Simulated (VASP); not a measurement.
# Zr in VASP: relaxation of the atoms with PBE

Aim: the relaxation of the atoms of Zr with PBE.

All numbers are computed with VASP 6.6.1; they aren't measurements. Logs are shortened: lines on timing, memory, paths and dates and some standing lists are left out, and cuts for length are marked.

## Step 1: The cell of the first run

The cell holds a slab with vacuum, 5 atoms: a = 3.578 Å, b = 3.578 Å, c = 20.156 Å, α = 90.00°, β = 90.00°, γ = 90.00°.

## Step 2: Relaxation of the atoms, PBE

Contents of INCAR:

```
  PREC = Accurate
  ENCUT = 520
  EDIFF = 1E-7
  ISMEAR = -1
  SIGMA = 0.1
  LREAL = F
  LASPH = T
  NELM = 100
  ALGO = Normal
  ISIF = 2
  LWAVE = F
  LCHARG = F
  LDIPOL = T
  IDIPOL = 3
  DIPOL = 0.5 0.5 0.500
  GGA = PE
  IBRION = 2
  NSW = 60
  EDIFFG = -0.01
  KPAR = 2
```

Contents of KPOINTS:

```
Automatic mesh
0
Gamma
  10 10 1
```

Contents of POSCAR:

```
Zr
1.0
    3.5778464248      0.0000000000      0.0000000000
    0.0000000000      3.5778464248      0.0000000000
    0.0000000000      0.0000000000     20.1557000000
Zr
5
Direct
    0.0000000000      0.0000000000      0.3224895974
    0.5000000000      0.5000000000      0.4112447984
    0.0000000000      0.0000000000      0.5000000000
    0.5000000000      0.5000000000      0.5887552016
    0.0000000000      0.0000000000      0.6775104026
```

Potentials or basis: VASP PAW PBE potentials, release 64 (Zr_sv).

Command:

```bash
cat potpaw_PBE.64/Zr_sv/POTCAR > POTCAR
mpirun -np 2 vasp_std > vasp.out
```

OUTCAR:

```text
PREC = Accurate
   ENCUT = 520
   EDIFF = 1E-7
   ISMEAR = -1
   LREAL = F
   LASPH = T
   NELM = 100
   ISIF = 2
   GGA = PE
   IBRION = 2
   NSW = 60
   EDIFFG = -0.01

 ion  position               nearest neighbor table
   1  0.000  0.000  0.322-   2 3.10   2 3.10   2 3.10   2 3.10   3 3.58
   2  0.500  0.500  0.411-   1 3.10   1 3.10   1 3.10   1 3.10   3 3.10   3 3.10   3 3.10   3 3.10
                             4 3.58
   3  0.000  0.000  0.500-   2 3.10   4 3.10   2 3.10   4 3.10   2 3.10   4 3.10   2 3.10   4 3.10
                             1 3.58   5 3.58
   4  0.500  0.500  0.589-   5 3.10   5 3.10   5 3.10   5 3.10   3 3.10   3 3.10   3 3.10   3 3.10
                             2 3.58
   5  0.000  0.000  0.678-   4 3.10   4 3.10   4 3.10   4 3.10   3 3.58

  LATTYP: Found a simple tetragonal cell.
 ALAT       =     3.5778464248
 C/A-ratio  =     5.6334726556

  Lattice vectors:

 A1 = (   3.5778464248,   0.0000000000,   0.0000000000)
 A2 = (   0.0000000000,   3.5778464248,   0.0000000000)
 A3 = (   0.0000000000,   0.0000000000,  20.1557000000)

Analysis of symmetry for initial positions (statically):
=====================================================================
 Subroutine PRICEL returns:
 Original cell was already a primitive cell.

 Routine SETGRP: Setting up the symmetry group for a
 simple tetragonal supercell.

 Subroutine GETGRP returns: Found 16 space group operations
 (whereof 16 operations were pure point group operations)
 out of a pool of 16 trial point group operations.

The static configuration has the point symmetry D_4h.

Analysis of symmetry for dynamics (positions and initial velocities):
=====================================================================
 Subroutine PRICEL returns:
 Original cell was already a primitive cell.

 Routine SETGRP: Setting up the symmetry group for a
 simple tetragonal supercell.

 Subroutine GETGRP returns: Found 16 space group operations
 (whereof 16 operations were pure point group operations)
 out of a pool of 16 trial point group operations.

The dynamic configuration has the point symmetry D_4h.

 Subroutine INISYM returns: Found 16 space group operations
 (whereof 16 operations are pure point group operations),
 and found     1 'primitive' translations

----------------------------------------------------------------------------------------

                                     Primitive cell

  volume of cell :     258.0128

  direct lattice vectors                    reciprocal lattice vectors
     3.577846425  0.000000000  0.000000000     0.279497743  0.000000000  0.000000000
     0.000000000  3.577846425  0.000000000     0.000000000  0.279497743  0.000000000
     0.000000000  0.000000000 20.155700000     0.000000000  0.000000000  0.049613757

  length of vectors
     3.577846425  3.577846425 20.155700000     0.279497743  0.279497743  0.049613757

  position of ions in fractional coordinates (direct lattice)
     0.000000000  0.000000000  0.322489597
     0.500000000  0.500000000  0.411244798
     0.000000000  0.000000000  0.500000000
     0.500000000  0.500000000  0.588755202
     0.000000000  0.000000000  0.677510403

  ion indices of the primitive-cell ions
   primitive index   ion index
                 1           1
                 2           2
                 3           3
                 4           4
                 5           5

----------------------------------------------------------------------------------------

 KPOINTS: Automatic mesh

Automatic generation of k-mesh.
 Grid dimensions read from file:
 generate k-points for:   10   10    1

 Generating k-lattice:

  Cartesian coordinates                     Fractional coordinates (reciprocal lattice)
     0.027949774  0.000000000  0.000000000     0.100000000  0.000000000  0.000000000
     0.000000000  0.027949774  0.000000000     0.000000000  0.100000000  0.000000000
     0.000000000  0.000000000  0.049613757     0.000000000  0.000000000  1.000000000

  Length of vectors
     0.027949774  0.027949774  0.049613757

  Shift w.r.t. Gamma in fractional coordinates (k-lattice)
     0.000000000  0.000000000  0.000000000

 Subroutine IBZKPT returns following result:
 ===========================================

 Found     21 irreducible k-points:

 Following reciprocal coordinates:
            Coordinates               Weight
  0.000000  0.000000  0.000000      1.000000
  0.100000  0.000000  0.000000      4.000000
  0.200000  0.000000  0.000000      4.000000
  0.300000  0.000000  0.000000      4.000000
  0.400000  0.000000  0.000000      4.000000
  0.500000  0.000000  0.000000      2.000000
[... 13 lines left out ...]
  0.500000  0.400000  0.000000      4.000000
  0.500000  0.500000  0.000000      1.000000
   k-points           NKPTS =     21   k-points in BZ     NKDIM =     21   number of bands    NBANDS=     36
   number of dos      NEDOS =    301   number of ions     NIONS =      5
   total plane-waves  NPLWV = 117600
   dimension x,y,z NGX =    28 NGY =   28 NGZ =  150
   dimension x,y,z NGXF=    56 NGYF=   56 NGZF=  300
   ions per type =               5
   NGX,Y,Z   is equivalent  to a cutoff of  13.01, 13.01, 12.37 a.u.
   NGXF,Y,Z  is equivalent  to a cutoff of  26.02, 26.02, 24.74 a.u.
 SYSTEM =  unknown system
   PREC   = accura    normal or accurate (medium, high low for compatibility)
   ISTART =      0    job   : 0-new  1-cont  2-samecut
   ICHARG =      2    charge: 1-file 2-atom 10-const
   ISPIN  =      1    spin polarized calculation?
   LNONCOLLINEAR =      F non collinear calculations
   LSORBIT =      F    spin-orbit coupling
   LASPH  =      T    aspherical Exc in radial PAW
   ENCUT  =  520.0 eV  38.22 Ry    6.18 a.u.   6.65  6.65 37.48*2*pi/ulx,y,z
   NELM   =    100;   NELMIN=  2; NELMDL= -5     # of ELM steps
   EDIFF  = 0.1E-06   stopping-criterion for ELM
   LREAL  =      F    real-space projection
   EDIFFG = -.1E-01   stopping-criterion for IOM
   NSW    =     60    number of steps for IOM
   IBRION =      2    ionic relax: 0-MD 1-quasi-New 2-CG
   NFREE  =      1    steps in history (QN), initial steepest desc. (CG)
   ISIF   =      2    stress and relaxation
   ISYM   =      2    0-nonsym 1-usesym 2-fastsym
   POTIM  = 0.5000    time-step for ionic-motion
   TEBEG  =    0.0;   TEEND  =   0.0 temperature during run
   PSTRESS=    0.0 pullay stress
   NELECT =      60.0000    total number of electrons
   NUPDOWN=      -1.0000    fix difference up-down
   EMIN   =  10.00;   EMAX   =-10.00  energy-range for DOS
   EFERMI =   0.00;   METHOD = LEGACY
   ISMEAR =    -1;   SIGMA  =   0.10  broadening in eV -4-tet -1-fermi 0-gaus
   EFERMI_NEDOS =   21; number of points for ismear=-14 and -15
   IALGO  =     38    algorithm
   IMIX   =      4    mixing-type and parameters
     AMIX     =   0.40;   BMIX     =  1.00
     AMIX_MAG =   1.60;   BMIX_MAG =  1.00
  volume/ion in A,a.u.               =      51.60       348.23
  Fermi-wavevector in a.u.,A,eV,Ry     =   1.006726  1.902437 13.789480  1.013498
  Thomas-Fermi vector in A             =   2.139487
   LORBIT       =      0    0 simple, 1 ext, 2 COOP (PROOUT), +10 PAW based schemes
   GGA     = PE    functional components
   LHFCALC =     F    Hartree Fock is set to
   AEXX    =    0.0000 exact exchange contribution
   IVDW    =     0    specifies the selected vdW correction
   LEPSILON=     F    determine dielectric tensor
   LRPA    =     F    only Hartree local field effects (RPA)
 conjugate gradient relaxation of ions
 non-spin polarized calculation
  energy-cutoff  :      520.00
  volume of cell :      258.01
 maximum number of plane-waves:      6989
 NGX is ok and might be reduce to    28

--------------------------------------- Ionic step        1  -------------------------------------------

 number of electron      60.0000000 magnetization

 Free energy of the ion-electron system (eV)
  ---------------------------------------------------
  ext. energy  EPLUGINS =         0.00000000
  ---------------------------------------------------
  free energy    TOTEN  =       -40.00363876 eV

  energy without entropy =      -39.69545496  energy(sigma->0) =      -39.84954686

------------------------ aborting loop because EDIFF is reached ----------------------------------------

  FORCE on cell =-STRESS in cart. coord.  units (eV):
  Direction    XX          YY          ZZ          XY          YZ          ZX
  --------------------------------------------------------------------------------------
  -------------------------------------------------------------------------------------
  Total       -5.0324329     -5.0324329     -1.7779678      0.0000000     -0.0000000      0.0000000
  in kB      -31.2498044    -31.2498044    -11.0406133      0.0000000     -0.0000000      0.0000000
  external PRESSURE =     -24.5134074 kB  Pullay stress =       0.0000000 kB
[... 176 lines left out ...]
  FREE ENERGIE OF THE ION-ELECTRON SYSTEM (eV)
  ---------------------------------------------------
  free  energy   TOTEN  =       -40.0355963729 eV

  energy  without entropy=      -39.7325226137  energy(sigma->0) =      -39.88405949

 dipolmoment           0.000000      0.000000      0.000000 electrons x Angstroem

--------------------------------------- Ionic step        6  -------------------------------------------

 number of electron      59.9999999 magnetization

------------------------ aborting loop because EDIFF is reached ----------------------------------------
[... 34 lines left out ...]
--------------------------------------- Ionic step        7  -------------------------------------------

 number of electron      59.9999999 magnetization

 dipolmoment           0.000000      0.000000     -0.000000 electrons x Angstroem

 Free energy of the ion-electron system (eV)
  ---------------------------------------------------
  ext. energy  EPLUGINS =         0.00000000
  ---------------------------------------------------
  free energy    TOTEN  =       -40.04029350 eV

  energy without entropy =      -39.74572916  energy(sigma->0) =      -39.89301133

 E-fermi :   2.2596     XC(G=0):  -5.9878

 val. band max:        2.2537406427   @ k =   0.3000   0.2000   0.0000
 cond. band min:       2.2985405745   @ k =   0.4000   0.4000   0.0000
 fundamental gap:      0.0447999318
 Fermi energy:         2.2596014167

 k-point     1 :       0.0000    0.0000    0.0000
  band No.  band energies     occupation
      1     -46.8114      2.00000
      2     -46.8111      2.00000
      3     -46.0321      2.00000
      4     -45.8871      2.00000
      5     -45.8180      2.00000
      6     -24.9517      2.00000
[... 808 lines left out ...]
     35       4.4254      0.00000
     36       4.7695      0.00000

------------------------ aborting loop because EDIFF is reached ----------------------------------------

 vacuum level on the upper side and lower side of the slab       (xc-potential included)        -0.289        -0.289

  FORCE on cell =-STRESS in cart. coord.  units (eV):
  Direction    XX          YY          ZZ          XY          YZ          ZX
  --------------------------------------------------------------------------------------
  -------------------------------------------------------------------------------------
  Total       -3.3832002     -3.3832002     -0.0158414      0.0000000      0.0000000     -0.0000000
  in kB      -21.0085950    -21.0085950     -0.0983698      0.0000000      0.0000000     -0.0000000
  external PRESSURE =     -14.0385199 kB  Pullay stress =       0.0000000 kB
[... 20 lines left out ...]
  FREE ENERGIE OF THE ION-ELECTRON SYSTEM (eV)
  ---------------------------------------------------
  free  energy   TOTEN  =       -40.0402935045 eV

  energy  without entropy=      -39.7457291611  energy(sigma->0) =      -39.89301133

 reached required accuracy - stopping structural energy minimisation

 vacuum level on the upper side and lower side of the slab         5.207         5.207
```

It took 25 min on 2 MPI ranks of Intel Xeon Platinum 8259CL at 2.50GHz (Skylake/Cascade Lake), shared host; peak memory 0.42 GiB.

Results:

| Item | Value |
| --- | --- |
| Free energy | -40.0403 eV |
| Energy gained by relaxing | 7.3 meV/atom |
| Ionic steps | 7 |
| Largest force after relaxing | 0.008 eV/Å |
| Band gap on the k mesh | zero (bands 30 and 31 overlap by 0.79 eV) |

Forces on the atoms (eV/Å):
```
Zr   0.000  0.000 -0.008
Zr   0.000  0.000  0.007
Zr   0.000  0.000  0.000
Zr   0.000  0.000 -0.007
Zr   0.000  0.000  0.008
```

Step by step:
```
step  energy change (eV)  largest force (eV/Å)  pressure (GPa)
   1              0.0000                0.3913           -2.45
   2             -0.0182                0.2505           -2.27
   3             -0.0265                0.0956           -2.02
   4             -0.0280                0.0891           -1.97
   5             -0.0320                0.0688           -1.83
   6             -0.0363                0.0254           -1.53
   7             -0.0367                0.0077           -1.40
```

Final structure:
```
Zr
1.0
     3.57785    0.00000    0.00000
     0.00000    3.57785    0.00000
     0.00000    0.00000   20.15570
Zr
5
Direct
  0.00000 0.00000 0.32805
  0.50000 0.50000 0.41244
  0.00000 0.00000 0.50000
  0.50000 0.50000 0.58756
  0.00000 0.00000 0.67195
```

The gap in the log of VASP goes by the Fermi energy; the results here count the filled bands.